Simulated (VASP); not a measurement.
# LiTbH4 (P1) in VASP: single point with PBE

Aim: the single point of LiTbH4 with PBE.

All numbers are computed with VASP 6.6.1; they aren't measurements. Logs are shortened: lines on timing, memory, paths and dates and some standing lists are left out, and cuts for length are marked.

## (1) The cell of the first run

The typed cell holds 12 atoms: a = 3.432 Å, b = 3.438 Å, c = 10.214 Å, α = 90.75°, β = 90.12°, γ = 90.00°.

## (2) Single point, PBE

Contents of INCAR:

```
PREC = Accurate ; ENCUT = 750
EDIFF = 1E-6 ; ISMEAR = 0
SIGMA = 0.02 ; LREAL = False
LASPH = True ; NELM = 200
ALGO = Normal ; ISIF = 2
LWAVE = False ; LCHARG = False
GGA = PE ; NBANDS = 28
GGA_COMPAT = False ; LMAXMIX = 6
```

Contents of KPOINTS:

```
regular mesh
0
Gamma
  8 8 4
```

Contents of POSCAR:

```
LiTbH4
1.0
    3.4324996940      0.0003699406     -0.0001990592
   -0.0001195154      3.4384426504     -0.0010545828
   -0.0200848198     -0.1310564021     10.2132777613
Li Tb H
2 2 8
Direct
    0.4829168777      0.0539700884      0.9680343690
    0.5048008888      0.0354041741      0.4676605264
    0.9979258812      0.5891458875      0.1982998917
    0.0031760107      0.5843305533      0.6990725257
    0.9964431719      0.6261690799      0.4079868685
    0.0145756415      0.6101933984      0.9088176830
    0.9952553342      0.0849525211      0.0820135493
    0.0030258696      0.0811836834      0.5828006459
    0.4983689407      0.0918311566      0.2602094616
    0.5035342835      0.0870595156      0.7609278499
    0.4980303200      0.5813506247      0.0818358798
    0.5019467802      0.5744093170      0.5823407496
```

Potentials or basis: VASP PAW PBE potentials, release 64 (Li_sv, Tb_3, H), 4f in core.

The run is started by

```console
$ cat potpaw_PBE.64/Li_sv/POTCAR potpaw_PBE.64/Tb_3/POTCAR potpaw_PBE.64/H/POTCAR > POTCAR
$ mpirun -np 1 vasp_std > vasp.out
```

OUTCAR:

```text
PREC = Accurate
   ENCUT = 750
   EDIFF = 1E-6
   ISMEAR = 0
   LREAL = False
   LASPH = True
   NELM = 200
   ISIF = 2
   GGA = PE

 ion  position               nearest neighbor table
   1  0.483  0.054  0.968-
   2  0.505  0.035  0.468-
   3  0.998  0.589  0.198-  11 2.09   7 2.09  11 2.09   7 2.09   5 2.14
   4  0.003  0.584  0.699-   8 2.09  12 2.09  12 2.09   8 2.09   6 2.14
   5  0.996  0.626  0.408-   3 2.14
   6  0.015  0.610  0.909-   4 2.14
   7  0.995  0.085  0.082-   3 2.09   3 2.09
   8  0.003  0.081  0.583-   4 2.09   4 2.09
   9  0.498  0.092  0.260-
  10  0.504  0.087  0.761-
  11  0.498  0.581  0.082-   3 2.09   3 2.09
  12  0.502  0.574  0.582-   4 2.09   4 2.09

  LATTYP: Found a triclinic cell.
 ALAT       =    10.2141383293
 B/A-ratio  =     0.3366356224
 C/A-ratio  =     0.3360537726
 COS(alpha) =     0.0000730351
 COS(beta)  =     0.0020257448
 COS(gamma) =     0.0131374907

  Lattice vectors:

 A1 = (   0.0200848198,   0.1310564021, -10.2132777613)
 A2 = (  -0.0001195154,   3.4384426504,  -0.0010545828)
 A3 = (   3.4324996940,   0.0003699406,  -0.0001990592)

Analysis of symmetry for initial positions (statically):
=====================================================================
 Subroutine PRICEL returns:
 Original cell was already a primitive cell.

 Routine SETGRP: Setting up the symmetry group for a
 triclinic supercell.

 Subroutine GETGRP returns: Found  1 space group operations
 (whereof  1 operations were pure point group operations)
 out of a pool of  2 trial point group operations.

The static configuration has the point symmetry C_1 .

Analysis of symmetry for dynamics (positions and initial velocities):
=====================================================================
 Subroutine PRICEL returns:
 Original cell was already a primitive cell.

 Routine SETGRP: Setting up the symmetry group for a
 triclinic supercell.

 Subroutine GETGRP returns: Found  1 space group operations
 (whereof  1 operations were pure point group operations)
 out of a pool of  2 trial point group operations.

The dynamic configuration has the point symmetry C_1 .

 Subroutine INISYM returns: Found  1 space group operations
 (whereof  1 operations are pure point group operations),
 and found     1 'primitive' translations

----------------------------------------------------------------------------------------

                                     Primitive cell

  volume of cell :     120.5412

  direct lattice vectors                    reciprocal lattice vectors
     3.432499694  0.000369941 -0.000199059     0.291332906  0.000010302  0.000573050
    -0.000119515  3.438442650 -0.001054583    -0.000031128  0.290830482  0.003731865
    -0.020084820 -0.131056402 10.213277761     0.000005675  0.000030030  0.097912156

  length of vectors
     3.432499720  3.438442814 10.214138329     0.291333470  0.290854425  0.097912161

  position of ions in fractional coordinates (direct lattice)
     0.482916878  0.053970088  0.968034369
     0.504800889  0.035404174  0.467660526
     0.997925881  0.589145888  0.198299892
     0.003176011  0.584330553  0.699072526
     0.996443172  0.626169080  0.407986868
     0.014575642  0.610193398  0.908817683
     0.995255334  0.084952521  0.082013549
     0.003025870  0.081183683  0.582800646
     0.498368941  0.091831157  0.260209462
     0.503534284  0.087059516  0.760927850
     0.498030320  0.581350625  0.081835880
     0.501946780  0.574409317  0.582340750

  ion indices of the primitive-cell ions
   primitive index   ion index
                 1           1
                 2           2
                 3           3
                 4           4
                 5           5
                 6           6
                 7           7
                 8           8
                 9           9
                10          10
                11          11
                12          12

----------------------------------------------------------------------------------------

 KPOINTS: regular mesh

Automatic generation of k-mesh.
 Grid dimensions read from file:
 generate k-points for:    8    8    4

 Generating k-lattice:

  Cartesian coordinates                     Fractional coordinates (reciprocal lattice)
     0.036416613  0.000001288  0.000071631     0.125000000 -0.000000000  0.000000000
    -0.000003891  0.036353810  0.000466483     0.000000000  0.125000000  0.000000000
     0.000001419  0.000007508  0.024478039     0.000000000  0.000000000  0.250000000

  Length of vectors
     0.036416684  0.036356803  0.024478040

  Shift w.r.t. Gamma in fractional coordinates (k-lattice)
     0.000000000  0.000000000  0.000000000

 Subroutine IBZKPT returns following result:
 ===========================================

 Found    132 irreducible k-points:

 Following reciprocal coordinates:
            Coordinates               Weight
  0.000000  0.000000  0.000000      1.000000
  0.125000  0.000000  0.000000      2.000000
  0.250000  0.000000  0.000000      2.000000
  0.375000  0.000000  0.000000      2.000000
  0.500000  0.000000  0.000000      1.000000
  0.000000  0.125000  0.000000      2.000000
[... 16 lines left out ...]
  0.125000  0.375000  0.000000      2.000000
  0.250000  0.375000  0.000000      2.000000
 [... further k-points ...]
   k-points           NKPTS =    132   k-points in BZ     NKDIM =    132   number of bands    NBANDS=     28
   number of dos      NEDOS =    301   number of ions     NIONS =     12
   total plane-waves  NPLWV =  98304
   dimension x,y,z NGX =    32 NGY =   32 NGZ =   96
   dimension x,y,z NGXF=    64 NGYF=   64 NGZF=  192
   ions per type =               2   2   8
   NGX,Y,Z   is equivalent  to a cutoff of  15.50, 15.47, 15.63 a.u.
   NGXF,Y,Z  is equivalent  to a cutoff of  31.00, 30.94, 31.25 a.u.
 SYSTEM =  unknown system
   PREC   = accura    normal or accurate (medium, high low for compatibility)
   ISTART =      0    job   : 0-new  1-cont  2-samecut
   ICHARG =      2    charge: 1-file 2-atom 10-const
   ISPIN  =      1    spin polarized calculation?
   LNONCOLLINEAR =      F non collinear calculations
   LSORBIT =      F    spin-orbit coupling
   LASPH  =      T    aspherical Exc in radial PAW
   ENCUT  =  750.0 eV  55.12 Ry    7.42 a.u.   7.66  7.68 22.81*2*pi/ulx,y,z
   NELM   =    200;   NELMIN=  2; NELMDL= -5     # of ELM steps
   EDIFF  = 0.1E-05   stopping-criterion for ELM
   LREAL  =      F    real-space projection
   EDIFFG = 0.1E-04   stopping-criterion for IOM
   NSW    =      0    number of steps for IOM
   IBRION =     -1    ionic relax: 0-MD 1-quasi-New 2-CG
   NFREE  =      0    steps in history (QN), initial steepest desc. (CG)
   ISIF   =      2    stress and relaxation
   ISYM   =      2    0-nonsym 1-usesym 2-fastsym
   POTIM  = 0.5000    time-step for ionic-motion
   TEBEG  =    0.0;   TEEND  =   0.0 temperature during run
   PSTRESS=    0.0 pullay stress
   NELECT =      32.0000    total number of electrons
   NUPDOWN=      -1.0000    fix difference up-down
   EMIN   =  10.00;   EMAX   =-10.00  energy-range for DOS
   EFERMI =   0.00;   METHOD = LEGACY
   ISMEAR =     0;   SIGMA  =   0.02  broadening in eV -4-tet -1-fermi 0-gaus
   EFERMI_NEDOS =   21; number of points for ismear=-14 and -15
   IALGO  =     38    algorithm
   IMIX   =      4    mixing-type and parameters
     AMIX     =   0.40;   BMIX     =  1.00
     AMIX_MAG =   1.60;   BMIX_MAG =  1.00
  volume/ion in A,a.u.               =      10.05        67.79
  Fermi-wavevector in a.u.,A,eV,Ry     =   1.052155  1.988284 15.062051  1.107030
  Thomas-Fermi vector in A             =   2.187226
   LORBIT       =      0    0 simple, 1 ext, 2 COOP (PROOUT), +10 PAW based schemes
   GGA     = PE    functional components
   LHFCALC =     F    Hartree Fock is set to
   AEXX    =    0.0000 exact exchange contribution
   IVDW    =     0    specifies the selected vdW correction
   LEPSILON=     F    determine dielectric tensor
   LRPA    =     F    only Hartree local field effects (RPA)
 non-spin polarized calculation
 Gauss-broadening in eV      SIGMA  =   0.02
  energy-cutoff  :      750.00
  volume of cell :      120.54
 maximum number of plane-waves:      5645
   NGX = 15   NGY = 15   NGZ = 45

 number of electron      32.0000000 magnetization

 Free energy of the ion-electron system (eV)
  ---------------------------------------------------
  ext. energy  EPLUGINS =         0.00000000
  ---------------------------------------------------
  free energy    TOTEN  =       -44.80459631 eV

  energy without entropy =      -44.80459631  energy(sigma->0) =      -44.80459631

 E-fermi :   0.8845     XC(G=0):  -9.2018

 val. band max:        0.6914033089   @ k =   0.0000   0.0000   0.0000
 cond. band min:       3.2085540247   @ k =   0.0000   0.2500   0.0000
 fundamental gap:      2.5171507158
 Fermi energy:         0.8845120073

 k-point     1 :       0.0000    0.0000    0.0000
  band No.  band energies     occupation
      1     -44.1309      2.00000
      2     -44.1192      2.00000
      3     -20.4043      2.00000
      4     -20.3872      2.00000
      5     -20.1653      2.00000
      6     -20.1638      2.00000
[... 20 lines left out ...]
     27       8.8342      0.00000
     28       8.8629      0.00000

 k-point     2 :       0.1250    0.0000    0.0000
  band No.  band energies     occupation
      1     -44.1306      2.00000
      2     -44.1190      2.00000
      3     -20.3919      2.00000
      4     -20.3753      2.00000
      5     -20.2633      2.00000
      6     -20.2589      2.00000
[... 20 lines left out ...]
     27       8.7923      0.00000
     28       9.2105      0.00000

 k-point     3 :       0.2500    0.0000    0.0000
  band No.  band energies     occupation
      1     -44.1301      2.00000
      2     -44.1184      2.00000
      3     -20.4991      2.00000
      4     -20.4950      2.00000
      5     -20.3542      2.00000
      6     -20.3383      2.00000
[... 20 lines left out ...]
     27       9.1255      0.00000
     28       9.2924      0.00000

 k-point     4 :       0.3750    0.0000    0.0000
  band No.  band energies     occupation
      1     -44.1295      2.00000
      2     -44.1178      2.00000
      3     -20.7178      2.00000
      4     -20.7138      2.00000
      5     -20.3224      2.00000
      6     -20.3068      2.00000
[... 578 lines left out ...]
     27       8.4374      0.00000
     28       9.0538      0.00000

 k-point    23 :       0.1250    0.3750    0.0000
  band No.  band energies     occupation
      1     -44.1293      2.00000
      2     -44.1176      2.00000
      3     -20.6967      2.00000
      4     -20.6943      2.00000
      5     -20.3123      2.00000
      6     -20.2975      2.00000
[... 20 lines left out ...]
     27       8.7335      0.00000
     28       8.8751      0.00000

 k-point    24 :       0.2500    0.3750    0.0000
  band No.  band energies     occupation
      1     -44.1287      2.00000
      2     -44.1170      2.00000
      3     -20.6652      2.00000
      4     -20.6628      2.00000
      5     -20.4346      2.00000
      6     -20.4304      2.00000
[... 20 lines left out ...]
     27       8.4875      0.00000
     28       9.0557      0.00000

 [... further k-points ...]

------------------------ aborting loop because EDIFF is reached ----------------------------------------

  FORCE on cell =-STRESS in cart. coord.  units (eV):
  Direction    XX          YY          ZZ          XY          YZ          ZX
  --------------------------------------------------------------------------------------
  -------------------------------------------------------------------------------------
  Total        0.1620776      0.1627184      0.2095678      0.0004473      0.0101111     -0.0005881
  in kB        2.1542591      2.1627762      2.7854759      0.0059459      0.1343916     -0.0078161
  external PRESSURE =       2.3675037 kB  Pullay stress =       0.0000000 kB

 VOLUME and BASIS-vectors are now :
 -----------------------------------------------------------------------------
  energy-cutoff  :      750.00
  volume of cell :      120.54
      direct lattice vectors                 reciprocal lattice vectors
     3.432499694  0.000369941 -0.000199059     0.291332906  0.000010302  0.000573050
    -0.000119515  3.438442650 -0.001054583    -0.000031128  0.290830482  0.003731865
    -0.020084820 -0.131056402 10.213277761     0.000005675  0.000030030  0.097912156

 POSITION                                       TOTAL-FORCE (eV/Angst)
 -----------------------------------------------------------------------------------
      1.63816      0.05888      9.88665        -0.001695     -0.001379     -0.003464
      1.72333      0.06063      4.77621         0.000067     -0.001077     -0.003981
      3.42133      2.00013      2.02447         0.000581     -0.000459      0.035248
     -0.00321      1.91757      7.13921        -0.000862      0.000438      0.028434
      3.41202      2.09995      4.16602        -0.000756      0.004084      0.026758
      0.03170      1.97901      9.28136         0.002715      0.003159      0.028697
      3.41456      0.28172      0.83734         0.000289     -0.003025     -0.027205
     -0.00133      0.20277      5.95222         0.000402     -0.003076     -0.024311
      1.70541      0.28184      2.65740         0.000040     -0.000292     -0.003694
      1.71309      0.19981      7.77138         0.000035     -0.000251     -0.004052
      1.70778      1.98840      0.83510        -0.000484      0.001260     -0.027784
      1.71117      1.89894      5.94690        -0.000332      0.000617     -0.024646
 -----------------------------------------------------------------------------------
    total drift:                               -0.000063     -0.000164     -0.000027

  FREE ENERGIE OF THE ION-ELECTRON SYSTEM (eV)
  ---------------------------------------------------
  free  energy   TOTEN  =       -44.8045963089 eV

  energy  without entropy=      -44.8045963089  energy(sigma->0) =      -44.80459631
```

It took 17 min on 1 thread of Intel Xeon 8259CL, shared host; peak memory 0.79 GiB.

Results:

```
Free energy            : -44.8046 eV
Pressure               : 0.2 GPa
Largest force          : 0.035 eV/Å
Band gap on the k mesh : 2.52 eV
```

Forces on the atoms (eV/Å):
```
Li  -0.002 -0.001 -0.003
Li   0.000 -0.001 -0.004
Tb   0.001  0.000  0.035
Tb  -0.001  0.000  0.028
H   -0.001  0.004  0.027
H    0.003  0.003  0.029
H    0.000 -0.003 -0.027
H    0.000 -0.003 -0.024
H    0.000  0.000 -0.004
H    0.000  0.000 -0.004
H    0.000  0.001 -0.028
H    0.000  0.001 -0.025
```

Levels at points of the mesh, in eV from the valence-band top:
```
           k point  band 12  band 13  band 14  band 15  band 16  band 17  band 18  band 19  band 20  band 21
(0.00, 0.00, 0.00)    -2.36    -1.66    -1.60    -1.42     0.00     4.30     4.50     4.57     5.03     5.05
(0.50, 0.00, 0.00)    -2.97    -2.52    -2.34    -1.47    -0.85     2.71     3.49     3.92     4.01     4.48
(0.00, 0.50, 0.00)    -2.98    -2.53    -2.33    -1.44    -0.86     2.67     3.41     3.94     4.04     4.52
(0.50, 0.50, 0.00)    -2.45    -2.21    -2.20    -1.38    -0.42     2.95     2.98     3.92     3.95     4.14
(0.00, 0.00, 0.50)    -3.13    -1.64    -1.63    -0.65    -0.62     4.70     4.71     4.74     4.74     5.55
(0.50, 0.00, 0.50)    -2.99    -2.44    -2.43    -1.08    -1.06     3.03     3.05     3.96     3.96     5.20
(0.00, 0.50, 0.50)    -3.00    -2.44    -2.43    -1.07    -1.06     2.97     3.01     3.99     3.99     5.21
(0.50, 0.50, 0.50)    -2.35    -2.33    -2.32    -0.97    -0.95     3.39     3.40     3.42     3.44     4.18
```

Caveat: spin-orbit coupling is left out, which moves the levels of the heavy elements; the 4f electrons are frozen in the core, so they carry no moment and show no levels. A k mesh can miss the band edges.
